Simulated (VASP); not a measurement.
Wanted: the native input for a VASP 6.6.1 run.

```
Task                   : relaxation of cell and atoms
Functional             : PBE
Potentials or basis    : VASP PAW PBE potentials, release 64 (P, Ir)
Cutoff                 : 500 eV
k mesh                 : 4 × 4 × 4
Occupations            : gaussian, width 0.1 eV
Spin                   : no spin polarisation
Dipole correction      : no
Further INCAR settings : ALGO = Normal; EDIFF = 1e-07; IBRION = 2; EDIFFG = -0.04; NSW = 90; ISIF = 3
```

The structure of PIr3 lies in POSCAR:

```
PIr3
1.0
    4.1717383937      0.0000000000      0.0000000000
    0.0000000000      4.1717383937      0.0000000000
    0.0000000000      0.0000000000      4.1717383937
P Ir
1 3
Direct
    0.0000000000      0.0000000000      0.0000000000
    0.5000000000      0.0000000000      0.0000000000
    0.0000000000      0.5000000000      0.0000000000
    0.0000000000      0.0000000000      0.5000000000
```

One way to write it, as run:

INCAR

```
PREC = Accurate
ENCUT = 500
EDIFF = 1E-7
ISMEAR = 0
SIGMA = 0.1
LREAL = F
LASPH = T
NELM = 120
ALGO = Normal
ISIF = 3
LWAVE = F
LCHARG = F
GGA = PE
IBRION = 2
NSW = 90
EDIFFG = -0.04
GGA_COMPAT = F
NELMIN = 4
```

KPOINTS

```
Automatic mesh
0
Gamma
  4 4 4
```

Potentials or basis: VASP PAW PBE potentials, release 64 (P, Ir).

Run with:

```bash
$ cat potpaw_PBE.64/P/POTCAR potpaw_PBE.64/Ir/POTCAR > POTCAR
$ mpirun -np 1 vasp_std > vasp.out
```

Results of the run:

- Relaxed volume: 20.94 Å³/atom
- Relaxed cell: a = 4.375 Å, b = 4.375 Å, c = 4.375 Å, α = 90.00°, β = 90.00°, γ = 90.00°
- Space group after relaxing (to 0.1 Å): Pm-3m (No. 221)
- Energy gained by relaxing: 227.9 meV/atom
- Ionic steps: 5
- Pressure after relaxing: 0.0 GPa
- Band gap on the k mesh: zero (bands 16 and 17 overlap by 0.63 eV)

Caveat: the k points lie up to 0.36 Å⁻¹ apart in the final cell, too coarse for converged energies and pressures of a metal; the volume moved by over 15 % at a fixed basis, so the end points are rough; spin-orbit coupling is left out, which moves the levels of the heavy elements.

Run time: 65 s on 1 thread of Intel Xeon 8481C (shared host), peak memory 0.18 GiB.
